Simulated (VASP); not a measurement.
## Al3Ru2: single point with PBEsol

The system is Al3Ru2.

```
Al Ru
1.0
     3.07336    0.00000    0.00000
     0.00000    3.07336    0.00000
     0.85510    0.00000   14.25166
Al Ru
6 4
Cartesian
  0.0000 0.0000 0.0000
  1.7926 1.5367 4.3639
  0.1716 0.0000 2.7619
  1.9642 1.5367 7.1258
  0.6835 0.0000 11.4898
  2.1359 1.5367 9.8877
  1.6652 1.5367 1.5069
  0.2990 0.0000 5.6189
  0.5561 0.0000 8.6327
  2.2632 1.5367 12.7448
```

This cell differs from its parent crystal: shear of c along a, cell held: +6.0 %, then relaxed in part.

```json
{
 "Program": "VASP 6.6.1",
 "Task": "single point",
 "Functional": "PBEsol",
 "Potentials or basis": "VASP PAW PBE potentials, release 64 (Al, Ru_pv)",
 "Cutoff": "520 eV",
 "k mesh": "12 × 12 × 4",
 "Occupations": "gaussian, width 0.1 eV",
 "Spin": "no spin polarisation"
}
```

```yaml
Pressure: 0.7 GPa
Largest_force: 0.008 eV/Å
Band_gap_on_the_k_mesh: zero (bands 37 and 38 overlap by 1.83 eV)
```

Forces in eV/Å, atoms in the order of the input:
```
Al   0.000  0.000  0.000
Al   0.005  0.000 -0.006
Al  -0.005  0.000  0.006
Al   0.000  0.000  0.000
Al   0.005  0.000 -0.006
Al  -0.005  0.000  0.006
Ru   0.001  0.000 -0.004
Ru  -0.001  0.000  0.004
Ru   0.001  0.000 -0.004
Ru  -0.001  0.000  0.004
```

Stress tensor (GPa, compression positive):
```
 0.35  0.00 -7.41
 0.00  0.98  0.00
-7.41  0.00  0.86
```

Levels at points of the mesh, in eV from the Fermi level:
```csv
k point,band 34,band 35,band 36,band 37,band 38,band 39,band 40,band 41,band 42,band 43
"(0.00, 0.00, 0.00)",-0.57,-0.21,-0.18,-0.12,-0.11,2.37,3.39,4.33,4.38,4.60
"(0.50, 0.00, 0.00)",-1.54,-1.11,-1.11,-0.38,-0.38,1.28,1.28,1.62,1.62,4.01
"(0.00, 0.50, 0.00)",-1.74,-1.06,-1.06,-0.41,-0.41,1.30,1.30,1.60,1.60,4.17
"(0.50, 0.50, 0.00)",0.35,0.62,0.62,1.08,1.08,1.12,1.12,2.03,2.03,2.08
"(0.00, 0.00, 0.50)",-0.72,-0.20,-0.20,-0.11,-0.11,2.69,2.69,4.70,4.70,4.72
"(0.50, 0.00, 0.50)",-1.47,-1.11,-1.10,-0.39,-0.38,1.26,1.28,1.60,1.64,3.80
"(0.00, 0.50, 0.50)",-1.62,-1.06,-1.06,-0.41,-0.41,1.28,1.28,1.60,1.60,4.07
"(0.50, 0.50, 0.50)",0.55,1.08,1.08,1.12,1.12,1.25,1.25,1.51,1.51,1.87
```

Wall time 30 min on 1 thread of Oxide Virtual Turin-like Processor, on a shared host, peak memory 0.82 GiB.

Caveat: the cell differs from its parent crystal (shear of c along a, cell held: +6.0 %, then relaxed in part); the PAW data sets were made with another functional, which shifts forces and pressure a little.
